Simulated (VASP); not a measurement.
# SnTe (I4/mmm) in VASP: a series of runs

The runs below take SnTe through relaxation of the atoms, with PBEsol.

Everything below comes from runs of VASP 6.6.1. Logs are shortened: lines on timing, memory, paths and dates and some standing lists are left out, and cuts for length are marked.

### 1 The cell of the first run

Symmetry: I4/mmm, No. 139, tetragonal system. The conventional cell has a = 4.402 Å, b = 4.402 Å, c = 6.293 Å, α = 90.00°, β = 90.00°, γ = 90.00°. Sn (site symmetry 4/mmm) has 6 Te at 3.11 to 3.15 Å within 4.1 Å. Within 4.1 Å of Te (site symmetry 4/mmm) lie 6 Sn at 3.11 to 3.15 Å.

### 2 Relaxation of the atoms, PBEsol (strained cell)

Input file INCAR:

```
PREC = Accurate
ENCUT = 450
EDIFF = 1E-7
ISMEAR = 0
SIGMA = 0.01
LREAL = False
LASPH = True
NELM = 120
ALGO = Normal
ISIF = 2
LWAVE = False
LCHARG = False
GGA = PS
IBRION = 2
NSW = 60
EDIFFG = -0.002
GGA_COMPAT = False
NELMIN = 4
```

Input file KPOINTS:

```
regular mesh
0
Gamma
  8 8 8
```

Input file POSCAR:

```
SnTe
1.0
    0.0000000000      3.1128795069      3.1466517696
    3.1128795069      0.0000000000      3.1466517696
    3.1128795069      3.1128795069      0.0000000000
Sn Te
1 1
Direct
    0.0000000000      0.0000000000      0.0000000000
    0.5000000000      0.5000000000      0.5000000000
```

Potentials or basis: VASP PAW PBE potentials, release 64 (Sn_d, Te).

Run with:

```bash
$ cat potpaw_PBE.64/Sn_d/POTCAR potpaw_PBE.64/Te/POTCAR > POTCAR
$ mpirun -np 1 vasp_std > vasp.out
```

OUTCAR:

```text
PREC = Accurate
   ENCUT = 450
   EDIFF = 1E-7
   ISMEAR = 0
   LREAL = False
   LASPH = True
   NELM = 120
   ISIF = 2
   GGA = PS
   IBRION = 2
   NSW = 60
   EDIFFG = -0.002
   NELMIN = 4

 ion  position               nearest neighbor table
   1  0.000  0.000  0.000-   2 3.11   2 3.11   2 3.11   2 3.11   2 3.15   2 3.15
   2  0.500  0.500  0.500-   1 3.11   1 3.11   1 3.11   1 3.11   1 3.15   1 3.15

  LATTYP: Found a body centered tetragonal cell.
 ALAT       =     4.4022764167
 C/A-ratio  =     1.4295566529

  Lattice vectors:

 A1 = (  -3.1128795069,   0.0000000000,   3.1466517696)
 A2 = (   3.1128795069,   0.0000000000,   3.1466517696)
 A3 = (   0.0000000000,   3.1128795069,  -3.1466517696)

Analysis of symmetry for initial positions (statically):
=====================================================================
 Subroutine PRICEL returns:
 Original cell was already a primitive cell.

 Routine SETGRP: Setting up the symmetry group for a
 body centered tetragonal supercell.

 Subroutine GETGRP returns: Found 16 space group operations
 (whereof 16 operations were pure point group operations)
 out of a pool of 16 trial point group operations.

The static configuration has the point symmetry D_4h.

Analysis of symmetry for dynamics (positions and initial velocities):
=====================================================================
 Subroutine PRICEL returns:
 Original cell was already a primitive cell.

 Routine SETGRP: Setting up the symmetry group for a
 body centered tetragonal supercell.

 Subroutine GETGRP returns: Found 16 space group operations
 (whereof 16 operations were pure point group operations)
 out of a pool of 16 trial point group operations.

The dynamic configuration has the point symmetry D_4h.

 Subroutine INISYM returns: Found 16 space group operations
 (whereof 16 operations are pure point group operations),
 and found     1 'primitive' translations

----------------------------------------------------------------------------------------

                                     Primitive cell

  volume of cell :      60.9822

  direct lattice vectors                    reciprocal lattice vectors
     0.000000000  3.112879507  3.146651770    -0.160622986  0.160622986  0.158899057
     3.112879507  0.000000000  3.146651770     0.160622986 -0.160622986  0.158899057
     3.112879507  3.112879507  0.000000000     0.160622986  0.160622986 -0.158899057

  length of vectors
     4.426221434  4.426221434  4.402276417     0.277215435  0.277215435  0.277215435

  position of ions in fractional coordinates (direct lattice)
     0.000000000  0.000000000  0.000000000
     0.500000000  0.500000000  0.500000000

  ion indices of the primitive-cell ions
   primitive index   ion index
                 1           1
                 2           2

----------------------------------------------------------------------------------------

 KPOINTS: regular mesh

Automatic generation of k-mesh.
 Grid dimensions read from file:
 generate k-points for:    8    8    8

 Generating k-lattice:

  Cartesian coordinates                     Fractional coordinates (reciprocal lattice)
    -0.020077873  0.020077873  0.019862382     0.125000000 -0.000000000  0.000000000
     0.020077873 -0.020077873  0.019862382    -0.000000000  0.125000000  0.000000000
     0.020077873  0.020077873 -0.019862382     0.000000000  0.000000000  0.125000000

  Length of vectors
     0.034651929  0.034651929  0.034651929

  Shift w.r.t. Gamma in fractional coordinates (k-lattice)
     0.000000000  0.000000000  0.000000000

 Subroutine IBZKPT returns following result:
 ===========================================

 Found     59 irreducible k-points:

 Following reciprocal coordinates:
            Coordinates               Weight
  0.000000  0.000000  0.000000      1.000000
  0.125000 -0.000000  0.000000      8.000000
  0.250000 -0.000000  0.000000      8.000000
  0.375000 -0.000000  0.000000      8.000000
  0.500000 -0.000000  0.000000      4.000000
  0.125000  0.125000  0.000000      2.000000
[... 16 lines left out ...]
  0.250000 -0.000000  0.125000     16.000000
  0.375000 -0.000000  0.125000     16.000000
 [... further k-points ...]
   k-points           NKPTS =     59   k-points in BZ     NKDIM =     59   number of bands    NBANDS=     14
   number of dos      NEDOS =    301   number of ions     NIONS =      2
   total plane-waves  NPLWV =  30720
   dimension x,y,z NGX =    32 NGY =   32 NGZ =   30
   dimension x,y,z NGXF=    64 NGYF=   64 NGZF=   60
   ions per type =               1   1
   NGX,Y,Z   is equivalent  to a cutoff of  12.02, 12.02, 11.33 a.u.
   NGXF,Y,Z  is equivalent  to a cutoff of  24.04, 24.04, 22.66 a.u.
 SYSTEM =  unknown system
   PREC   = accura    normal or accurate (medium, high low for compatibility)
   ISTART =      0    job   : 0-new  1-cont  2-samecut
   ICHARG =      2    charge: 1-file 2-atom 10-const
   ISPIN  =      1    spin polarized calculation?
   LNONCOLLINEAR =      F non collinear calculations
   LSORBIT =      F    spin-orbit coupling
   LASPH  =      T    aspherical Exc in radial PAW
   ENCUT  =  450.0 eV  33.07 Ry    5.75 a.u.   7.66  7.66  7.61*2*pi/ulx,y,z
   NELM   =    120;   NELMIN=  4; NELMDL= -5     # of ELM steps
   EDIFF  = 0.1E-06   stopping-criterion for ELM
   LREAL  =      F    real-space projection
   EDIFFG = -.2E-02   stopping-criterion for IOM
   NSW    =     60    number of steps for IOM
   IBRION =      2    ionic relax: 0-MD 1-quasi-New 2-CG
   NFREE  =      1    steps in history (QN), initial steepest desc. (CG)
   ISIF   =      2    stress and relaxation
   ISYM   =      2    0-nonsym 1-usesym 2-fastsym
   POTIM  = 0.5000    time-step for ionic-motion
   TEBEG  =    0.0;   TEEND  =   0.0 temperature during run
   PSTRESS=    0.0 pullay stress
   NELECT =      20.0000    total number of electrons
   NUPDOWN=      -1.0000    fix difference up-down
   EMIN   =  10.00;   EMAX   =-10.00  energy-range for DOS
   EFERMI =   0.00;   METHOD = LEGACY
   ISMEAR =     0;   SIGMA  =   0.01  broadening in eV -4-tet -1-fermi 0-gaus
   EFERMI_NEDOS =   21; number of points for ismear=-14 and -15
   IALGO  =     38    algorithm
   IMIX   =      4    mixing-type and parameters
     AMIX     =   0.40;   BMIX     =  1.00
     AMIX_MAG =   1.60;   BMIX_MAG =  1.00
  volume/ion in A,a.u.               =      30.49       205.76
  Fermi-wavevector in a.u.,A,eV,Ry     =   1.128973  2.133450 17.341728  1.274581
  Thomas-Fermi vector in A             =   2.265665
   LORBIT       =      0    0 simple, 1 ext, 2 COOP (PROOUT), +10 PAW based schemes
   GGA     = PS    functional components
   LHFCALC =     F    Hartree Fock is set to
   AEXX    =    0.0000 exact exchange contribution
   IVDW    =     0    specifies the selected vdW correction
   LEPSILON=     F    determine dielectric tensor
   LRPA    =     F    only Hartree local field effects (RPA)
 conjugate gradient relaxation of ions
 non-spin polarized calculation
 Gauss-broadening in eV      SIGMA  =   0.01
  energy-cutoff  :      450.00
  volume of cell :       60.98
 maximum number of plane-waves:      1355
   NGX = 15   NGY = 15   NGZ = 15

 number of electron      20.0000003 magnetization

 Free energy of the ion-electron system (eV)
  ---------------------------------------------------
  ext. energy  EPLUGINS =         0.00000000
  ---------------------------------------------------
  free energy    TOTEN  =        -8.33204318 eV

  energy without entropy =       -8.33204318  energy(sigma->0) =       -8.33204318

 E-fermi :   7.1708     XC(G=0):  -9.7677

 val. band max:        7.0545670396   @ k =   0.5000  -0.0000   0.0000
 cond. band min:       7.2820877951   @ k =   0.5000  -0.0000   0.0000
 fundamental gap:      0.2275207555
 Fermi energy:         7.1708457653

 k-point     1 :       0.0000    0.0000    0.0000
  band No.  band energies     occupation
      1     -14.6740      2.00000
      2     -14.6712      2.00000
      3     -14.6648      2.00000
      4     -14.6648      2.00000
      5     -14.6625      2.00000
      6      -5.8854      2.00000
      7       2.5196      2.00000
      8       4.8859      2.00000
      9       4.8859      2.00000
     10       5.0059      2.00000
     11      10.3355      0.00000
     12      10.6043      0.00000
     13      10.6043      0.00000
     14      11.7467      0.00000

 k-point     2 :       0.1250   -0.0000    0.0000
  band No.  band energies     occupation
      1     -14.6747      2.00000
      2     -14.6720      2.00000
      3     -14.6644      2.00000
      4     -14.6638      2.00000
      5     -14.6617      2.00000
      6      -5.7482      2.00000
      7       1.7434      2.00000
      8       4.9151      2.00000
      9       4.9799      2.00000
     10       5.4751      2.00000
     11       9.6601      0.00000
     12       9.8823      0.00000
     13       9.9094      0.00000
     14      11.7179      0.00000

 k-point     3 :       0.2500   -0.0000    0.0000
  band No.  band energies     occupation
      1     -14.6765      2.00000
      2     -14.6743      2.00000
      3     -14.6635      2.00000
      4     -14.6611      2.00000
      5     -14.6592      2.00000
      6      -5.3604      2.00000
      7       0.3858      2.00000
      8       5.0158      2.00000
      9       5.0492      2.00000
     10       6.1880      2.00000
     11       8.5721      0.00000
     12       8.7291      0.00000
     13       8.8035      0.00000
     14      12.1561      0.00000
[... 324 lines left out ...]
 k-point    23 :       0.2500   -0.0000    0.1250
  band No.  band energies     occupation
      1     -14.6775      2.00000
      2     -14.6727      2.00000
      3     -14.6653      2.00000
      4     -14.6610      2.00000
      5     -14.6583      2.00000
      6      -5.3951      2.00000
      7       0.7430      2.00000
      8       4.4086      2.00000
      9       4.5719      2.00000
     10       6.3394      2.00000
     11       7.9688      0.00000
     12       9.9219      0.00000
     13      10.1538      0.00000
     14      10.9699      0.00000

 k-point    24 :       0.3750   -0.0000    0.1250
  band No.  band energies     occupation
      1     -14.6797      2.00000
      2     -14.6749      2.00000
      3     -14.6640      2.00000
      4     -14.6588      2.00000
      5     -14.6557      2.00000
      6      -4.9071      2.00000
      7      -0.4088      2.00000
      8       4.4460      2.00000
      9       4.5770      2.00000
     10       5.7678      2.00000
     11       8.2640      0.00000
     12       9.0516      0.00000
     13       9.4100      0.00000
     14      11.7255      0.00000

 [... further k-points ...]

------------------------ aborting loop because EDIFF is reached ----------------------------------------

  FORCE on cell =-STRESS in cart. coord.  units (eV):
  Direction    XX          YY          ZZ          XY          YZ          ZX
  --------------------------------------------------------------------------------------
  -------------------------------------------------------------------------------------
  Total        0.5722659      0.5722659      0.0157201      0.0000000     -0.0000000     -0.0000000
  in kB       15.0350606     15.0350606      0.4130114      0.0000000     -0.0000000     -0.0000000
  external PRESSURE =      10.1610442 kB  Pullay stress =       0.0000000 kB

 VOLUME and BASIS-vectors are now :
 -----------------------------------------------------------------------------
  energy-cutoff  :      450.00
  volume of cell :       60.98
      direct lattice vectors                 reciprocal lattice vectors
     0.000000000  3.112879507  3.146651770    -0.160622986  0.160622986  0.158899057
     3.112879507  0.000000000  3.146651770     0.160622986 -0.160622986  0.158899057
     3.112879507  3.112879507  0.000000000     0.160622986  0.160622986 -0.158899057

 POSITION                                       TOTAL-FORCE (eV/Angst)
 -----------------------------------------------------------------------------------
      0.00000      0.00000      0.00000         0.000000      0.000000      0.000000
      3.11288      3.11288      3.14665        -0.000000     -0.000000     -0.000000
 -----------------------------------------------------------------------------------
    total drift:                                0.000000     -0.000000     -0.000000

  FREE ENERGIE OF THE ION-ELECTRON SYSTEM (eV)
  ---------------------------------------------------
  free  energy   TOTEN  =        -8.3320431777 eV

  energy  without entropy=       -8.3320431777  energy(sigma->0) =       -8.33204318

 reached required accuracy - stopping structural energy minimisation
```

Run time: 34 s. Hardware: 1 thread of Oxide Virtual Turin-like, shared host; peak memory 0.17 GiB.

What came out:

```
Free energy             : -8.3320 eV
Pressure after relaxing : 1.0 GPa
Band gap on the k mesh  : 0.23 eV
```

Final structure:
```yaml
crystal:
  lattice:
    - [0.00000, 3.11288, 3.14665]
    - [3.11288, 0.00000, 3.14665]
    - [3.11288, 3.11288, 0.00000]
  atoms:
    - { symbol: Sn, position: [0.00000, 0.00000, 0.00000] }
    - { symbol: Te, position: [0.50000, 0.50000, 0.50000] }
```

Caveat: the cell differs from its parent crystal (strained cell); semilocal functionals underestimate gaps, and a narrow one can read as zero; the PAW data sets were made with another functional, which shifts forces and pressure a little; spin-orbit coupling is left out, which moves the levels of the heavy elements.

### 3 Relaxation of the atoms, PBEsol (strained cell)

Input file INCAR:

```
  ALGO = Normal
  EDIFF = 1E-7
  EDIFFG = -0.002
  ENCUT = 450
  GGA = PS
  GGA_COMPAT = F
  IBRION = 2
  ISIF = 2
  ISMEAR = 0
  LASPH = T
  LCHARG = F
  LREAL = F
  LWAVE = F
  NELM = 120
  NELMIN = 4
  NSW = 60
  PREC = Accurate
  SIGMA = 0.01
```

Input file KPOINTS:

```
k-points
0
Gamma
  8 8 8
```

Input file POSCAR:

```
SnTe
1.0
    0.0000000000      3.1128795069      3.1631886706
    3.1128795069      0.0000000000      3.1631886706
    3.1128795069      3.1128795069      0.0000000000
Sn Te
1 1
Direct
    0.0000000000      0.0000000000      0.0000000000
    0.5000000000      0.5000000000      0.5000000000
```

Potentials or basis: VASP PAW PBE potentials, release 64 (Sn_d, Te).

Run with:

```bash
$ cat potpaw_PBE.64/Sn_d/POTCAR potpaw_PBE.64/Te/POTCAR > POTCAR
$ mpirun -np 1 vasp_std > vasp.out
```

Run time: 34 s. Hardware: 1 thread of Oxide Virtual Turin-like, shared host; peak memory 0.17 GiB.

It converged, with:

- Free energy: -8.3314 eV
- Pressure after relaxing: 0.8 GPa
- Band gap on the k mesh: 0.22 eV

Stress tensor (GPa, compression positive):
```
 1.47  0.00  0.00
 0.00  1.47  0.00
 0.00  0.00 -0.64
```

Final structure:
```cif
data_structure
_symmetry_space_group_name_H-M 'P 1'
_symmetry_Int_Tables_number 1
_cell_length_a 4.4380
_cell_length_b 4.4380
_cell_length_c 4.4023
_cell_angle_alpha 60.266
_cell_angle_beta 60.266
_cell_angle_gamma 59.468
_cell_volume 61.30
loop_
_atom_site_label
_atom_site_type_symbol
_atom_site_fract_x
_atom_site_fract_y
_atom_site_fract_z
_atom_site_occupancy
Sn1 Sn 0.00000 0.00000 0.00000 1
Te1 Te 0.50000 0.50000 0.50000 1
```

Levels at points of the mesh, in eV from the valence-band top:
```csv
k point,band 8,band 9,band 10,band 11,band 12,band 13
"(0.00, 0.00, 0.00)",-2.17,-2.17,-1.99,3.19,3.58,3.58
"(0.50, 0.00, 0.00)",-1.79,-1.75,0.00,0.22,0.37,0.43
"(0.50, 0.50, 0.00)",-5.65,-3.74,-3.74,2.12,5.14,5.14
"(0.50, 0.00, 0.50)",-5.68,-3.88,-3.69,2.08,4.86,5.28
```

Caveat: the cell differs from its parent crystal (strained cell); semilocal functionals underestimate gaps, and a narrow one can read as zero; the PAW data sets were made with another functional, which shifts forces and pressure a little; spin-orbit coupling is left out, which moves the levels of the heavy elements.
